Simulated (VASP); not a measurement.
# Si24O49 (a cell with a defect) in VASP: single point with PBEsol

Aim: the single point of Si24O49 (a cell with a defect) with PBEsol.

Everything below comes from runs of VASP 6.6.1. Logs are shortened: lines on timing, memory, paths and dates and some standing lists are left out, and cuts for length are marked.

### 1 The cell of the first run

The cell holds a defect, 73 atoms: a = 9.902 Å, b = 9.902 Å, c = 10.886 Å, α = 90.00°, β = 90.00°, γ = 120.00°.

### 2 Single point, PBEsol, collinear spin

Contents of INCAR:

```
ALGO = Normal ; EDIFF = 1E-6
ENCUT = 520 ; GGA = PS
GGA_COMPAT = False ; ISIF = 2
ISMEAR = -1 ; ISPIN = 2
ISYM = -1 ; KPAR = 1
LASPH = True ; LCHARG = True
LELF = True ; LORBIT = 11
LREAL = Auto ; LVHAR = True
LWAVE = False ; MAGMOM = 0 0 0 0 0 0 0 0 0 0 0 0 0.25 0 0 0 0 0.25 0 0 0 0 0 0 0 0 0 0 0 0 0 0 0 0 0 0 0 0 0 0 0.25 0 0 0 0 0 0 0 0 0 0 0 0 0 0 0 0 0 0 0 0 0 0 0 0 0 0 0 0 0 0 0 0.25
NBANDS = 241 ; NELECT = 391.0
NELM = 200 ; PREC = Accurate
SIGMA = 0.05
```

Contents of KPOINTS:

```
explicit points
1
Reciprocal
  0.25000000   0.25000000   0.25000000 1
```

Contents of POSCAR:

```
Si24O49
1.0
    9.9016390000      0.0000000000      0.0000000000
   -4.9508190000      8.5750710000      0.0000000000
    0.0000000000      0.0000000000     10.8858800000
Si O
24 49
Direct
    0.2384140000      0.0005930000      0.1701220000
    0.2246780000      0.0030530000      0.6691090000
    0.2356090000      0.5007340000      0.1683390000
    0.2428170000      0.4925760000      0.6630090000
    0.7400120000      0.0082780000      0.1689670000
    0.7324890000      0.0008400000      0.6654370000
    0.7323520000      0.4942920000      0.1618640000
    0.7361660000      0.5009400000      0.6672390000
    0.0073450000      0.2337940000      0.3406410000
    0.0007060000      0.2352640000      0.8307250000
    0.9964070000      0.7321690000      0.3316700000
    0.9971800000      0.7378950000      0.8385600000
    0.4967770000      0.2432410000      0.3382270000
    0.4976320000      0.2354490000      0.8326330000
    0.5004040000      0.7476070000      0.3337710000
    0.4994360000      0.7356930000      0.8332170000
    0.2625330000      0.2625480000      0.0020160000
    0.2825930000      0.2595510000      0.4966980000
    0.2628050000      0.7633780000      0.0006780000
    0.2571070000      0.7593960000      0.5012350000
    0.7694200000      0.2724270000      0.9961450000
    0.7672410000      0.2676210000      0.4970790000
    0.7606970000      0.7627650000      0.0047400000
    0.7636830000      0.7657920000      0.4993250000
    0.2051200000      0.1296320000      0.1070910000
    0.1872890000      0.1312690000      0.6131870000
    0.1992390000      0.6269080000      0.1039000000
    0.2089890000      0.6212180000      0.6004760000
    0.7199820000      0.1441940000      0.1046660000
    0.7003450000      0.1290890000      0.6004350000
    0.6964820000      0.6271660000      0.1082180000
    0.7041600000      0.6300170000      0.6029580000
    0.3670700000      0.0745600000      0.2766770000
    0.3646580000      0.0749660000      0.7714630000
    0.3704060000      0.5876870000      0.2703930000
    0.3681170000      0.5725180000      0.7745750000
    0.8707810000      0.0761520000      0.2760980000
    0.8607750000      0.0746440000      0.7746370000
    0.8614650000      0.5719830000      0.2711170000
    0.8655970000      0.5779390000      0.7753660000
    0.4158620000      0.1982600000      0.4919510000
    0.4234650000      0.2938460000      0.9388050000
    0.4237780000      0.8034910000      0.4397930000
    0.4250180000      0.7913630000      0.9412670000
    0.9326990000      0.2924120000      0.4466600000
    0.9297930000      0.3020870000      0.9327390000
    0.9238000000      0.7919910000      0.4381070000
    0.9242180000      0.7894040000      0.9502270000
    0.1342410000      0.1968470000      0.3987640000
    0.1278190000      0.2027500000      0.8973150000
    0.1261820000      0.6990300000      0.3931910000
    0.1335430000      0.7096930000      0.8924670000
    0.6512930000      0.2300920000      0.3824430000
    0.6305620000      0.2066730000      0.8943030000
    0.6335420000      0.7187290000      0.3929650000
    0.6355590000      0.7112290000      0.8930770000
    0.0795160000      0.3674550000      0.2340660000
    0.0787550000      0.3620900000      0.7221760000
    0.0740110000      0.8645250000      0.2260520000
    0.0654450000      0.8747270000      0.7373320000
    0.5762800000      0.3449890000      0.2078780000
    0.5748300000      0.3705210000      0.7290300000
    0.5746580000      0.8816310000      0.2287250000
    0.5703640000      0.8669620000      0.7258200000
    0.2930760000      0.4249480000      0.0626690000
    0.3101080000      0.4215560000      0.5637630000
    0.2954070000      0.9251610000      0.0629270000
    0.2691350000      0.9090010000      0.5693250000
    0.8049540000      0.4394510000      0.0504540000
    0.7999540000      0.4272370000      0.5655770000
    0.7909630000      0.9250640000      0.0646540000
    0.7953360000      0.9261930000      0.5635800000
    0.4312450000      0.3666300000      0.3802790000
```

Potentials or basis: VASP PAW PBE potentials, release 64 (Si, O).

Launch:

```sh
$ cat potpaw_PBE.64/Si/POTCAR potpaw_PBE.64/O/POTCAR > POTCAR
$ mpirun -np 4 vasp_std > vasp.out
```

OUTCAR:

```text
EDIFF = 1E-6
   ENCUT = 520
   GGA = PS
   ISIF = 2
   ISMEAR = -1
   ISPIN = 2
   ISYM = -1
   LASPH = True
   LORBIT = 11
   LREAL = Auto
   NELECT = 391.0
   NELM = 200
   PREC = Accurate

 ion  position               nearest neighbor table
   1  0.238  0.001  0.170-  33 1.60  25 1.62  59 1.63  67 1.63  17 3.08  13 3.09  11 3.09  19 3.09

   2  0.225  0.003  0.669-  26 1.61  60 1.63  68 1.63  34 1.64  18 2.97  12 3.08  14 3.09
   3  0.236  0.501  0.168-  57 1.61  35 1.61  27 1.62  65 1.62  19 3.08  17 3.09   9 3.10  15 3.11

   4  0.243  0.493  0.663-  66 1.60  58 1.62  28 1.62  36 1.63  10 3.08  16 3.09  18 3.11  20 3.12

   5  0.740  0.008  0.169-  29 1.61  37 1.62  63 1.62  71 1.62  15 3.06   9 3.09  23 3.11  21 3.12
[... 25 lines left out ...]
  18  0.283  0.260  0.497-  66 1.66  49 1.66  41 1.71  26 1.71  73 1.83  13 2.80   2 2.97   4 3.11
                             9 3.11
  19  0.263  0.763  0.001-  67 1.62  52 1.62  44 1.62  27 1.62  12 3.07   3 3.08  16 3.09   1 3.09

  20  0.257  0.759  0.501-  68 1.61  28 1.62  43 1.63  51 1.63  15 3.07  11 3.07   4 3.12
  21  0.769  0.272  0.996-  46 1.62  29 1.62  69 1.62  54 1.63   7 3.00  10 3.08  14 3.09   5 3.12

  22  0.767  0.268  0.497-  53 1.61  45 1.63  70 1.63  30 1.64   9 3.08   6 3.09   8 3.09  13 3.09

  23  0.761  0.763  0.005-  71 1.62  48 1.62  31 1.62  56 1.63   7 3.05  12 3.06  16 3.09   5 3.11
[... 50 lines left out ...]
  72  0.795  0.926  0.564-  24 1.62   6 1.62
  73  0.431  0.367  0.380-  13 1.71  18 1.83

IMPORTANT INFORMATION: All symmetrisations will be switched off!
NOSYMM: (Re-)initialisation of all symmetry stuff for point group C_1.

----------------------------------------------------------------------------------------

                                     Primitive cell

  volume of cell :     924.2902

  direct lattice vectors                    reciprocal lattice vectors
     9.901639000  0.000000000  0.000000000     0.100993381  0.058308549  0.000000000
    -4.950819000  8.575071000  0.000000000     0.000000000  0.116617110  0.000000000
     0.000000000  0.000000000 10.885880000     0.000000000  0.000000000  0.091862119

  length of vectors
     9.901639000  9.901638825 10.885880000     0.116617108  0.116617110  0.091862119

  position of ions in fractional coordinates (direct lattice)
     0.238414000  0.000593000  0.170122000
     0.224678000  0.003053000  0.669109000
     0.235609000  0.500734000  0.168339000
     0.242817000  0.492576000  0.663009000
     0.740012000  0.008278000  0.168967000
     0.732489000  0.000840000  0.665437000
[... 65 lines left out ...]
     0.795336000  0.926193000  0.563580000
     0.431245000  0.366630000  0.380279000

  ion indices of the primitive-cell ions
   primitive index   ion index
                 1           1
                 2           2
                 3           3
                 4           4
                 5           5
                 6           6
[... 65 lines left out ...]
                72          72
                73          73

----------------------------------------------------------------------------------------

 KPOINTS: explicit points

Read explicit list of k-points.

 Found      1 k-points:

 Following reciprocal coordinates:
            Coordinates               Weight
  0.250000  0.250000  0.250000      1.000000
   k-points           NKPTS =      1   k-points in BZ     NKDIM =      1   number of bands    NBANDS=    244
   number of dos      NEDOS =    301   number of ions     NIONS =     73
   total plane-waves  NPLWV = 537600
   dimension x,y,z NGX =    80 NGY =   80 NGZ =   84
   dimension x,y,z NGXF=   160 NGYF=  160 NGZF=  168
   ions per type =              24  49
   NGX,Y,Z   is equivalent  to a cutoff of  13.43, 13.43, 12.83 a.u.
   NGXF,Y,Z  is equivalent  to a cutoff of  26.86, 26.86, 25.66 a.u.
 SYSTEM =  unknown system
   PREC   = accura    normal or accurate (medium, high low for compatibility)
   ISTART =      0    job   : 0-new  1-cont  2-samecut
   ICHARG =      2    charge: 1-file 2-atom 10-const
   ISPIN  =      2    spin polarized calculation?
   LNONCOLLINEAR =      F non collinear calculations
   LSORBIT =      F    spin-orbit coupling
   LASPH  =      T    aspherical Exc in radial PAW
   ENCUT  =  520.0 eV  38.22 Ry    6.18 a.u.  18.41 18.41 20.24*2*pi/ulx,y,z
   NELM   =    200;   NELMIN=  2; NELMDL= -5     # of ELM steps
   EDIFF  = 0.1E-05   stopping-criterion for ELM
   LREAL  =      T    real-space projection
   EDIFFG = 0.1E-04   stopping-criterion for IOM
   NSW    =      0    number of steps for IOM
   IBRION =     -1    ionic relax: 0-MD 1-quasi-New 2-CG
   NFREE  =      0    steps in history (QN), initial steepest desc. (CG)
   ISIF   =      2    stress and relaxation
   ISYM   =     -1    0-nonsym 1-usesym 2-fastsym
   POTIM  = 0.5000    time-step for ionic-motion
   TEBEG  =    0.0;   TEEND  =   0.0 temperature during run
   PSTRESS=    0.0 pullay stress
   NELECT =     391.0000    total number of electrons
   NUPDOWN=      -1.0000    fix difference up-down
   EMIN   =  10.00;   EMAX   =-10.00  energy-range for DOS
   EFERMI =   0.00;   METHOD = LEGACY
   ISMEAR =    -1;   SIGMA  =   0.05  broadening in eV -4-tet -1-fermi 0-gaus
   EFERMI_NEDOS =   21; number of points for ismear=-14 and -15
   IALGO  =     38    algorithm
   IMIX   =      4    mixing-type and parameters
     AMIX     =   0.40;   BMIX     =  1.00
     AMIX_MAG =   1.60;   BMIX_MAG =  1.00
  volume/ion in A,a.u.               =      12.66        85.44
  Fermi-wavevector in a.u.,A,eV,Ry     =   1.228941  2.322361 20.548818  1.510296
  Thomas-Fermi vector in A             =   2.363847
   LORBIT       =     11    0 simple, 1 ext, 2 COOP (PROOUT), +10 PAW based schemes
   GGA     = PS    functional components
   LHFCALC =     F    Hartree Fock is set to
   AEXX    =    0.0000 exact exchange contribution
   IVDW    =     0    specifies the selected vdW correction
   LEPSILON=     F    determine dielectric tensor
   LRPA    =     F    only Hartree local field effects (RPA)
 spin polarized calculation
  energy-cutoff  :      520.00
  volume of cell :      924.29
 maximum number of plane-waves:     24895
 NGX is ok and might be reduce to    80

 number of electron     391.0000007 magnetization       0.9999991

 Free energy of the ion-electron system (eV)
  ---------------------------------------------------
  ext. energy  EPLUGINS =         0.00000000
  ---------------------------------------------------
  free energy    TOTEN  =      -592.07281064 eV

  energy without entropy =     -592.07281019  energy(sigma->0) =     -592.07281042

 E-fermi :   2.6444     XC(G=0):  -9.4235

 val. band max:        1.8896750452   @ k =   0.2500   0.2500   0.2500
 cond. band min:       3.3989754178   @ k =   0.2500   0.2500   0.2500
 fundamental gap:      1.5093003726
 Fermi energy:         2.6444340446

 spin component 1

 k-point     1 :       0.2500    0.2500    0.2500
  band No.  band energies     occupation
      1     -18.2570      1.00000
      2     -18.1146      1.00000
      3     -18.0873      1.00000
      4     -18.0293      1.00000
      5     -17.9478      1.00000
      6     -17.9269      1.00000
[... 199 lines left out ...]
    206       9.6697      0.00000
    207       9.7434      0.00000
 Fermi energy:         2.6444340446

 spin component 2

 k-point     1 :       0.2500    0.2500    0.2500
  band No.  band energies     occupation
      1     -18.2497      1.00000
      2     -18.1105      1.00000
      3     -18.0589      1.00000
      4     -18.0212      1.00000
      5     -17.9291      1.00000
      6     -17.8353      1.00000
[... 199 lines left out ...]
    206       9.6775      0.00000
    207       9.7474      0.00000
 [bands above 207 left out]

------------------------ aborting loop because EDIFF is reached ----------------------------------------

  FORCE on cell =-STRESS in cart. coord.  units (eV):
  Direction    XX          YY          ZZ          XY          YZ          ZX
  --------------------------------------------------------------------------------------
  -------------------------------------------------------------------------------------
  Total       10.7031888     13.1539350     14.1307500      1.8381987     -1.3919893     -2.9477016
  in kB       18.5530542     22.8012112     24.4944357      3.1863588     -2.4128933     -5.1095864
  external PRESSURE =      21.9495670 kB  Pullay stress =       0.0000000 kB

 VOLUME and BASIS-vectors are now :
 -----------------------------------------------------------------------------
  energy-cutoff  :      520.00
  volume of cell :      924.29
      direct lattice vectors                 reciprocal lattice vectors
     9.901639000  0.000000000  0.000000000     0.100993381  0.058308549  0.000000000
    -4.950819000  8.575071000  0.000000000     0.000000000  0.116617110  0.000000000
     0.000000000  0.000000000 10.885880000     0.000000000  0.000000000  0.091862119

 POSITION                                       TOTAL-FORCE (eV/Angst)
 -----------------------------------------------------------------------------------
      2.35775      0.00509      1.85193        -0.019406     -0.008293     -0.012726
      2.20957      0.02618      7.28384         0.020000     -0.030609      0.012070
     -0.14613      4.29383      1.83252        -0.013791      0.001840     -0.000351
     -0.03437      4.22387      7.21744        -0.022358      0.007921      0.011799
      7.28635      0.07098      1.83935        -0.018174      0.006605     -0.005890
      7.24868      0.00720      7.24387        -0.013392     -0.005103      0.000772
[... 65 lines left out ...]
      3.28972      7.94217      6.13506         0.003053      0.016426     -0.009379
      2.45491      3.14388      4.13967        -0.046954      0.070632     -0.007467
 -----------------------------------------------------------------------------------
    total drift:                               -0.008648     -0.000379     -0.010289

  FREE ENERGIE OF THE ION-ELECTRON SYSTEM (eV)
  ---------------------------------------------------
  free  energy   TOTEN  =      -592.0728106448 eV

  energy  without entropy=     -592.0728101949  energy(sigma->0) =     -592.07281042

 total charge

# of ion       s       p       d       tot
------------------------------------------
    1        0.648   1.003   0.000   1.651
    2        0.648   0.994   0.000   1.642
    3        0.647   1.004   0.000   1.651
    4        0.648   1.005   0.000   1.654
    5        0.647   1.003   0.000   1.649
    6        0.647   1.000   0.000   1.647
[... 65 lines left out ...]
   72        1.546   3.685   0.000   5.231
   73        1.585   3.436   0.000   5.020
--------------------------------------------------
tot         91.297 203.733   0.000 295.030

 magnetization (x)

# of ion       s       p       d       tot
------------------------------------------
    1       -0.000  -0.000   0.000  -0.000
    2       -0.000  -0.000   0.000  -0.000
    3       -0.000  -0.000   0.000  -0.000
    4       -0.000  -0.000   0.000  -0.000
    5        0.000   0.000   0.000   0.000
    6        0.000   0.000   0.000   0.000
[... 65 lines left out ...]
   72        0.000   0.000   0.000   0.000
   73        0.005   0.425   0.000   0.430
--------------------------------------------------
tot          0.003   0.851   0.000   0.854
```

Run time: 3.6 min. Hardware: 4 MPI ranks of AMD EPYC 9R45 (Zen 5), shared host; peak memory 0.55 GiB.

Results:

```
Free energy                                           : -592.0728 eV
Largest force                                         : 0.085 eV/Å
Net moment                                            : 1.00 μB per cell
Site moments                                          : Si -0.00, +0.00, -0.01 (each value once); O +0.00, +0.01, -0.00, +0.40, +0.02, +0.43 (each value once) μB
Valence electrons inside the program's atomic spheres : Si 1.65, 1.64, 1.66, 1.56, 1.55 (each value once); O 5.23, 5.19, 5.22, 5.24, 5.04, 5.21, 5.02 (each value once)
```

Forces on the atoms (eV/Å):
```
Si  -0.019 -0.008 -0.013
Si   0.020 -0.031  0.012
Si  -0.014  0.002  0.000
Si  -0.022  0.008  0.012
Si  -0.018  0.007 -0.006
Si  -0.013 -0.005  0.001
Si   0.004  0.027 -0.002
Si  -0.015  0.004  0.002
Si  -0.010 -0.011 -0.009
Si   0.013 -0.020  0.000
Si   0.006 -0.013  0.003
Si   0.007 -0.022  0.011
Si   0.044 -0.040 -0.026
Si   0.010 -0.008  0.005
Si   0.009 -0.013 -0.004
Si   0.006 -0.008  0.004
Si   0.005  0.014 -0.005
Si  -0.041  0.020 -0.008
Si   0.011  0.011 -0.006
Si   0.005  0.011  0.000
Si   0.004  0.000 -0.001
Si   0.021  0.019  0.021
Si   0.002  0.021 -0.004
Si   0.008  0.011 -0.001
O   -0.017  0.000  0.014
O   -0.054  0.051 -0.012
O   -0.017  0.002  0.015
O   -0.008 -0.001  0.009
O   -0.011  0.012  0.005
O   -0.021  0.017 -0.002
O   -0.014 -0.010  0.020
O   -0.014  0.006  0.009
O    0.020  0.006  0.037
O   -0.007 -0.028  0.001
O    0.000 -0.012  0.010
O   -0.004 -0.020  0.002
O    0.010 -0.013  0.014
O   -0.001 -0.018  0.014
O   -0.005 -0.021  0.007
O    0.000 -0.017  0.004
O    0.066 -0.038  0.035
O    0.019  0.012  0.010
O    0.013  0.013  0.015
O    0.015  0.009  0.009
O    0.012  0.011  0.015
O    0.015  0.012  0.008
O    0.021  0.008  0.009
O    0.019  0.009  0.016
O    0.049 -0.011  0.009
O    0.013 -0.010 -0.009
O    0.017 -0.012 -0.009
O    0.015 -0.010 -0.014
O   -0.024 -0.014 -0.042
O    0.014 -0.013 -0.012
O    0.008 -0.004 -0.010
O    0.016 -0.008 -0.008
O   -0.019 -0.015  0.002
O   -0.013 -0.001 -0.014
O   -0.015 -0.003 -0.015
O   -0.013  0.009 -0.018
O   -0.034 -0.056  0.013
O   -0.015 -0.007 -0.013
O   -0.019 -0.006 -0.010
O   -0.019 -0.004 -0.011
O    0.000  0.017 -0.011
O    0.030 -0.006 -0.033
O   -0.003  0.023 -0.005
O   -0.008  0.019  0.006
O    0.000  0.037 -0.013
O    0.005  0.012 -0.010
O    0.003  0.014 -0.009
O    0.003  0.016 -0.009
O   -0.047  0.071 -0.007
```

Caveat: the cell carries a net charge on a neutralising background, which shifts energy and pressure; the cell is charged against a uniform background, so pressure and absolute levels hang on convention; the PAW data sets were made with another functional, which shifts forces and pressure a little.
